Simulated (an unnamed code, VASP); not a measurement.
Si5Ge: VASP beside the unnamed code

```xyz
6
Lattice="4.7352 0.0000 0.0000 -2.3676 4.1008 0.0000 0.0000 0.0000 7.7661" Properties=species:S:1:pos:R:3 pbc="T T T"
Si    2.3676    0.0000    3.8830
Si   -1.1838    2.0504    3.8830
Si    1.1838    2.0504    3.8830
Si    0.0000    0.0000    5.3309
Si    0.0000    0.0000    2.4351
Ge    0.0000    0.0000    0.0000
```

Alike in both runs: functional PBE; k mesh 4 × 4 × 3; occupations gaussian, width 0.2 eV; no spin polarisation.

The unnamed code relaxed the structure, and its values are those at the end. VASP's run is a single point on that final structure, the one shown.

```csv
,VASP,unnamed code
version,VASP 6.6.1,unnamed code
potentials or method,"VASP PAW PBE potentials, release 64 (Si, Ge_d)","scalar-relativistic, plane waves, PAW"
plane-wave cutoff (eV),500,420
valence electrons in the cell,34,34
```

```csv
,VASP,unnamed code,unnamed code less VASP
gap on the k mesh at the Fermi level (eV),none,none,-
pressure (GPa),0.2,0.2,+0.07
```

A gap of «none» marks a metal or a gap that the smearing closes. The functional is the same, so the differences come from potentials, cutoffs and numerics.

The k mesh is coarse, so the values compare programs but aren't converged.

Time and hardware:

|  | VASP | unnamed code |
| --- | --- | --- |
| wall time | not given | 64 s |
| run on | 1 core | 1 thread |
| processor | Intel Xeon 8259CL | Intel Xeon at 2.5 GHz (Skylake/Cascade Lake) |
| launch command | `mpirun -np 1 vasp_std > vasp.out` | `dft run input.yaml --threads 1 --pin off --max-ram 2560MiB --backend cpu --events-out ev --progress --plain --runs-dir out` |

Each run was timed once on a host shared with other jobs, which can slow it. The unnamed code's time covers its whole relaxation, of 14 steps. The unnamed code was a development build. These times show the scale of the cost.
